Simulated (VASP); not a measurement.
# Ta2O5 (P2/m) in VASP: single point with LDA

Aim: the single point of Ta2O5 with LDA.

Everything below comes from runs of VASP 6.6.1. Logs are shortened: lines on timing, memory, paths and dates and some standing lists are left out, and cuts for length are marked.

## 1. The cell of the first run

The typed cell holds 7 atoms: a = 3.811 Å, b = 3.837 Å, c = 6.732 Å, α = 90.00°, β = 106.41°, γ = 90.00°.

## 2. Single point, LDA

File INCAR:

```
ALGO = Normal ; EDIFF = 1E-6
ENCUT = 600 ; GGA = CA
GGA_COMPAT = False ; ISIF = 2
ISMEAR = 0 ; LASPH = True
LCHARG = False ; LREAL = False
LWAVE = False ; NBANDS = 35
NELM = 120 ; PREC = Accurate
SIGMA = 0.02
```

File KPOINTS:

```
k-points
0
Gamma
  8 8 4
```

File POSCAR:

```
Ta2O5
1.0
    3.8105332051      0.0000000000     -0.0285491031
    0.0000000000      3.8366504778      0.0000000000
   -1.8528454514      0.0000000000      6.4716890040
Ta O
2 5
Direct
    0.6463829009      0.0000000000      0.7925160375
    0.3536170991      0.0000000000      0.2074839625
    0.6507719774      0.5000000000      0.8005883730
    0.3492280226      0.5000000000      0.1994116270
    0.1855221243      0.0000000000      0.8707386718
    0.8144778757      0.0000000000      0.1292613282
    0.5000000000      0.0000000000      0.5000000000
```

Potentials or basis: VASP PAW LDA potentials, release 64 (Ta_pv, O).

Started as:

```console
> cat potpaw_LDA.64/Ta_pv/POTCAR potpaw_LDA.64/O/POTCAR > POTCAR
> mpirun -np 1 vasp_std > vasp.out
```

OUTCAR:

```text
EDIFF = 1E-6
   ENCUT = 600
   GGA = CA
   ISIF = 2
   ISMEAR = 0
   LASPH = True
   LREAL = False
   NELM = 120
   PREC = Accurate

 ion  position               nearest neighbor table
   1  0.646  0.000  0.793-   7 1.89   3 1.92   3 1.92   5 1.97   5 1.97   6 2.17   2 3.29   2 3.29

   2  0.354  0.000  0.207-   7 1.89   4 1.92   4 1.92   6 1.97   6 1.97   5 2.17   1 3.29   1 3.29

   3  0.651  0.500  0.801-   1 1.92   1 1.92
   4  0.349  0.500  0.199-   2 1.92   2 1.92
   5  0.186  0.000  0.871-   1 1.97   1 1.97   2 2.17
   6  0.814  0.000  0.129-   2 1.97   2 1.97   1 2.17
   7  0.500  0.000  0.500-   1 1.89   2 1.89

  LATTYP: Found a simple monoclinic cell.
 ALAT       =     3.8106401507
 B/A-ratio  =     1.0068257106
 C/A-ratio  =     1.7665537737
 COS(beta)  =    -0.2824366468

  Lattice vectors:

 A1 = (   3.8105332051,   0.0000000000,  -0.0285491031)
 A2 = (   0.0000000000,   3.8366504778,   0.0000000000)
 A3 = (  -1.8528454514,   0.0000000000,   6.4716890040)

Analysis of symmetry for initial positions (statically):
=====================================================================
 Subroutine PRICEL returns:
 Original cell was already a primitive cell.

 Routine SETGRP: Setting up the symmetry group for a
 simple monoclinic supercell.

 Subroutine GETGRP returns: Found  4 space group operations
 (whereof  4 operations were pure point group operations)
 out of a pool of  4 trial point group operations.

The static configuration has the point symmetry C_2h.

Analysis of symmetry for dynamics (positions and initial velocities):
=====================================================================
 Subroutine PRICEL returns:
 Original cell was already a primitive cell.

 Routine SETGRP: Setting up the symmetry group for a
 simple monoclinic supercell.

 Subroutine GETGRP returns: Found  4 space group operations
 (whereof  4 operations were pure point group operations)
 out of a pool of  4 trial point group operations.

The dynamic configuration has the point symmetry C_2h.

 Subroutine INISYM returns: Found  4 space group operations
 (whereof  4 operations are pure point group operations),
 and found     1 'primitive' translations

----------------------------------------------------------------------------------------

                                     Primitive cell

  volume of cell :      94.4111

  direct lattice vectors                    reciprocal lattice vectors
     3.810533205  0.000000000 -0.028549103     0.262994589  0.000000000  0.075295387
     0.000000000  3.836650478  0.000000000     0.000000000  0.260644019  0.000000000
    -1.852845451  0.000000000  6.471689004     0.001160170  0.000000000  0.154851325

  length of vectors
     3.810640151  3.836650478  6.731700738     0.273560870  0.260644019  0.154855671

  position of ions in fractional coordinates (direct lattice)
     0.646382901  0.000000000  0.792516038
     0.353617099  0.000000000  0.207483962
     0.650771977  0.500000000  0.800588373
     0.349228023  0.500000000  0.199411627
     0.185522124  0.000000000  0.870738672
     0.814477876  0.000000000  0.129261328
     0.500000000  0.000000000  0.500000000

  ion indices of the primitive-cell ions
   primitive index   ion index
                 1           1
                 2           2
                 3           3
                 4           4
                 5           5
                 6           6
                 7           7

----------------------------------------------------------------------------------------

 KPOINTS: k-points

Automatic generation of k-mesh.
 Grid dimensions read from file:
 generate k-points for:    8    8    4

 Generating k-lattice:

  Cartesian coordinates                     Fractional coordinates (reciprocal lattice)
     0.032874324  0.000000000  0.009411923     0.125000000  0.000000000 -0.000000000
     0.000000000  0.032580502  0.000000000     0.000000000  0.125000000  0.000000000
     0.000290043  0.000000000  0.038712831    -0.000000000  0.000000000  0.250000000

  Length of vectors
     0.034195109  0.032580502  0.038713918

  Shift w.r.t. Gamma in fractional coordinates (k-lattice)
     0.000000000  0.000000000  0.000000000

 Subroutine IBZKPT returns following result:
 ===========================================

 Found     90 irreducible k-points:

 Following reciprocal coordinates:
            Coordinates               Weight
  0.000000  0.000000  0.000000      1.000000
  0.125000  0.000000  0.000000      2.000000
  0.250000  0.000000  0.000000      2.000000
  0.375000  0.000000 -0.000000      2.000000
  0.500000  0.000000  0.000000      1.000000
  0.000000  0.125000  0.000000      2.000000
[... 16 lines left out ...]
  0.250000  0.500000  0.000000      2.000000
  0.375000  0.500000 -0.000000      2.000000
 [... further k-points ...]
   k-points           NKPTS =     90   k-points in BZ     NKDIM =     90   number of bands    NBANDS=     35
   number of dos      NEDOS =    301   number of ions     NIONS =      7
   total plane-waves  NPLWV =  51840
   dimension x,y,z NGX =    30 NGY =   32 NGZ =   54
   dimension x,y,z NGXF=    60 NGYF=   64 NGZF=  108
   ions per type =               2   5
   NGX,Y,Z   is equivalent  to a cutoff of  13.09, 13.87, 13.34 a.u.
   NGXF,Y,Z  is equivalent  to a cutoff of  26.18, 27.73, 26.67 a.u.
 SYSTEM =  unknown system
   PREC   = accura    normal or accurate (medium, high low for compatibility)
   ISTART =      0    job   : 0-new  1-cont  2-samecut
   ICHARG =      2    charge: 1-file 2-atom 10-const
   ISPIN  =      1    spin polarized calculation?
   LNONCOLLINEAR =      F non collinear calculations
   LSORBIT =      F    spin-orbit coupling
   LASPH  =      T    aspherical Exc in radial PAW
   ENCUT  =  600.0 eV  44.10 Ry    6.64 a.u.   7.61  7.66 13.44*2*pi/ulx,y,z
   NELM   =    120;   NELMIN=  2; NELMDL= -5     # of ELM steps
   EDIFF  = 0.1E-05   stopping-criterion for ELM
   LREAL  =      F    real-space projection
   EDIFFG = 0.1E-04   stopping-criterion for IOM
   NSW    =      0    number of steps for IOM
   IBRION =     -1    ionic relax: 0-MD 1-quasi-New 2-CG
   NFREE  =      0    steps in history (QN), initial steepest desc. (CG)
   ISIF   =      2    stress and relaxation
   ISYM   =      2    0-nonsym 1-usesym 2-fastsym
   POTIM  = 0.5000    time-step for ionic-motion
   TEBEG  =    0.0;   TEEND  =   0.0 temperature during run
   PSTRESS=    0.0 pullay stress
   NELECT =      52.0000    total number of electrons
   NUPDOWN=      -1.0000    fix difference up-down
   EMIN   =  10.00;   EMAX   =-10.00  energy-range for DOS
   EFERMI =   0.00;   METHOD = LEGACY
   ISMEAR =     0;   SIGMA  =   0.02  broadening in eV -4-tet -1-fermi 0-gaus
   EFERMI_NEDOS =   21; number of points for ismear=-14 and -15
   IALGO  =     38    algorithm
   IMIX   =      4    mixing-type and parameters
     AMIX     =   0.40;   BMIX     =  1.00
     AMIX_MAG =   1.60;   BMIX_MAG =  1.00
  volume/ion in A,a.u.               =      13.49        91.02
  Fermi-wavevector in a.u.,A,eV,Ry     =   1.341946  2.535910 24.501618  1.800818
  Thomas-Fermi vector in A             =   2.470139
   LORBIT       =      0    0 simple, 1 ext, 2 COOP (PROOUT), +10 PAW based schemes
   GGA     = CA    functional components
   LHFCALC =     F    Hartree Fock is set to
   AEXX    =    0.0000 exact exchange contribution
   IVDW    =     0    specifies the selected vdW correction
   LEPSILON=     F    determine dielectric tensor
   LRPA    =     F    only Hartree local field effects (RPA)
 non-spin polarized calculation
 Gauss-broadening in eV      SIGMA  =   0.02
  energy-cutoff  :      600.00
  volume of cell :       94.41
 maximum number of plane-waves:      3177
   NGX = 15   NGY = 15   NGZ = 27

 number of electron      51.9999995 magnetization

 Free energy of the ion-electron system (eV)
  ---------------------------------------------------
  ext. energy  EPLUGINS =         0.00000000
  ---------------------------------------------------
  free energy    TOTEN  =       -74.22001110 eV

  energy without entropy =      -74.22001110  energy(sigma->0) =      -74.22001110

 E-fermi :   1.1283     XC(G=0): -10.5943

 val. band max:        0.9399532912   @ k =   0.5000   0.5000   0.5000
 cond. band min:       3.0252140228   @ k =  -0.0000   0.0000   0.5000
 fundamental gap:      2.0852607317
 Fermi energy:         1.1282969943

 k-point     1 :       0.0000    0.0000    0.0000
  band No.  band energies     occupation
      1     -33.4562      2.00000
      2     -33.2540      2.00000
      3     -33.1812      2.00000
      4     -33.1692      2.00000
      5     -33.0515      2.00000
      6     -33.0266      2.00000
[... 27 lines left out ...]
     34       8.4825      0.00000
     35       8.6194      0.00000

 k-point     2 :       0.1250    0.0000    0.0000
  band No.  band energies     occupation
      1     -33.4530      2.00000
      2     -33.2807      2.00000
      3     -33.1964      2.00000
      4     -33.1683      2.00000
      5     -33.0498      2.00000
      6     -33.0267      2.00000
[... 27 lines left out ...]
     34       8.5029      0.00000
     35       8.8670      0.00000

 k-point     3 :       0.2500    0.0000    0.0000
  band No.  band energies     occupation
      1     -33.4477      2.00000
      2     -33.3379      2.00000
      3     -33.2283      2.00000
      4     -33.1746      2.00000
      5     -33.0453      2.00000
      6     -33.0274      2.00000
[... 27 lines left out ...]
     34       8.3467      0.00000
     35       9.1924      0.00000

 k-point     4 :       0.3750    0.0000   -0.0000
  band No.  band energies     occupation
      1     -33.4468      2.00000
      2     -33.3922      2.00000
      3     -33.2489      2.00000
      4     -33.1893      2.00000
      5     -33.0395      2.00000
      6     -33.0294      2.00000
[... 27 lines left out ...]
     34       8.5503      0.00000
     35       9.5107      0.00000

 k-point     5 :       0.5000    0.0000    0.0000
  band No.  band energies     occupation
      1     -33.4472      2.00000
      2     -33.4158      2.00000
      3     -33.2522      2.00000
      4     -33.1983      2.00000
      5     -33.0355      2.00000
      6     -33.0319      2.00000
[... 638 lines left out ...]
 k-point    22 :       0.1250    0.5000    0.0000
  band No.  band energies     occupation
      1     -33.4465      2.00000
      2     -33.2748      2.00000
      3     -33.1909      2.00000
      4     -33.1857      2.00000
      5     -33.1630      2.00000
      6     -33.1594      2.00000
[... 27 lines left out ...]
     34       8.7917      0.00000
     35       9.5327      0.00000

 k-point    23 :       0.2500    0.5000    0.0000
  band No.  band energies     occupation
      1     -33.4411      2.00000
      2     -33.3317      2.00000
      3     -33.2226      2.00000
      4     -33.1806      2.00000
      5     -33.1693      2.00000
      6     -33.1603      2.00000
[... 27 lines left out ...]
     34       9.1144      0.00000
     35       9.6013      0.00000

 k-point    24 :       0.3750    0.5000   -0.0000
  band No.  band energies     occupation
      1     -33.4403      2.00000
      2     -33.3858      2.00000
      3     -33.2432      2.00000
      4     -33.1839      2.00000
      5     -33.1741      2.00000
      6     -33.1625      2.00000
[... 27 lines left out ...]
     34       9.4932      0.00000
     35       9.7641      0.00000

 [... further k-points ...]

------------------------ aborting loop because EDIFF is reached ----------------------------------------

  FORCE on cell =-STRESS in cart. coord.  units (eV):
  Direction    XX          YY          ZZ          XY          YZ          ZX
  --------------------------------------------------------------------------------------
  -------------------------------------------------------------------------------------
  Total        0.6589405      1.0470769      0.7422698      0.0000000      0.0000000     -0.0040900
  in kB       11.1823670     17.7691275     12.5964829      0.0000000      0.0000000     -0.0694074
  external PRESSURE =      13.8493258 kB  Pullay stress =       0.0000000 kB

 VOLUME and BASIS-vectors are now :
 -----------------------------------------------------------------------------
  energy-cutoff  :      600.00
  volume of cell :       94.41
      direct lattice vectors                 reciprocal lattice vectors
     3.810533205  0.000000000 -0.028549103     0.262994589  0.000000000  0.075295387
     0.000000000  3.836650478  0.000000000     0.000000000  0.260644019  0.000000000
    -1.852845451  0.000000000  6.471689004     0.001160170  0.000000000  0.154851325

 POSITION                                       TOTAL-FORCE (eV/Angst)
 -----------------------------------------------------------------------------------
      0.99465      0.00000      5.11046         0.000694     -0.000000      0.028785
      0.96303      0.00000      1.33268        -0.000694     -0.000000     -0.028785
      0.99642      1.91833      5.16258         0.000570      0.000000      0.008490
      0.96127      1.91833      1.28056        -0.000570     -0.000000     -0.008490
     -0.90641      0.00000      5.62985        -0.000122     -0.000000     -0.001862
      2.86409      0.00000      0.81329         0.000122     -0.000000      0.001862
      0.97884      0.00000      3.22157        -0.000000     -0.000000      0.000000
 -----------------------------------------------------------------------------------
    total drift:                                0.000000      0.000000     -0.000000

  FREE ENERGIE OF THE ION-ELECTRON SYSTEM (eV)
  ---------------------------------------------------
  free  energy   TOTEN  =       -74.2200111006 eV

  energy  without entropy=      -74.2200111006  energy(sigma->0) =      -74.22001110
```

Wall time 6.9 min (1 thread of Oxide Virtual Turin-like, shared host); peak memory 0.35 GiB.

Results:

```
Free energy            : -74.2200 eV
Pressure               : 1.4 GPa
Largest force          : 0.029 eV/Å
Band gap on the k mesh : 2.09 eV (least direct gap 2.68 eV)
```

Forces in eV/Å, atoms in the order of the input:
```
Ta   0.001  0.000  0.029
Ta  -0.001  0.000 -0.029
O    0.001  0.000  0.008
O   -0.001  0.000 -0.008
O    0.000  0.000 -0.002
O    0.000  0.000  0.002
O    0.000  0.000  0.000
```

Caveat: spin-orbit coupling is left out, which moves the levels of the heavy elements.
